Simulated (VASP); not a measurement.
A run of VASP 6.6.1 is set up as follows.

File INCAR:

```
SYSTEM = MgSnO2
PREC = Accurate
ENCUT = 600
EDIFF = 1E-7
ISMEAR = 0
SIGMA = 0.02
LREAL = .False.
LASPH = .True.
NELM = 120
ALGO = Normal
ISIF = 4
LWAVE = .False.
LCHARG = .False.
GGA = PE
IBRION = 2
NSW = 50
EDIFFG = -0.01
GGA_COMPAT = .False.
NELMIN = 4
```

Contents of KPOINTS:

```
Automatic mesh
0
Gamma
  10 10 10
  0 0 0
```

POSCAR

```
MgSnO2
1.0
   -1.8904257084      1.8904257084      4.4903153478
    1.8904257084     -1.8904257084      4.4903153478
    1.8904257084      1.8904257084     -4.4903153478
Mg Sn O
1 1 2
Direct
    0.5804847435      0.5804847435      0.0000000000
    0.8976519813      0.8976519813      0.0000000000
    0.0107549349      0.5107549349      0.5000000000
    0.5107549349      0.0107549349      0.5000000000
```

Potentials or basis: VASP PAW PBE potentials, release 64 (Mg, Sn_d, O).

Command:

```sh
$ cat potpaw_PBE.64/Mg/POTCAR potpaw_PBE.64/Sn_d/POTCAR potpaw_PBE.64/O/POTCAR > POTCAR
$ mpirun -np 1 vasp_std > vasp.out
```

**Question.** Estimate the band gap on the k mesh.

**Answer.** 2.07 eV (least direct gap 2.19 eV).

Step by step:
```csv
step,energy change (eV),largest force (eV/Å),pressure (GPa),volume (Å³)
1,0.0000,0.4407,7.67,64.19
2,-0.0063,0.1504,6.57,64.19
3,-0.0067,0.0343,6.79,64.19
4,-0.0069,0.0134,6.75,64.19
5,-0.0070,0.0205,6.74,64.19
6,-0.0070,0.0134,6.73,64.19
7,-0.0070,0.0007,6.73,64.19
```

Caveat: spin-orbit coupling is left out, which moves the levels of the heavy elements. A k mesh can miss the band edges.

Time and hardware: the PBE cell relaxation behind this (4 atoms in its input) took 22 min of wall time on one MPI rank of Intel Xeon 8259CL. The host was shared with other jobs.
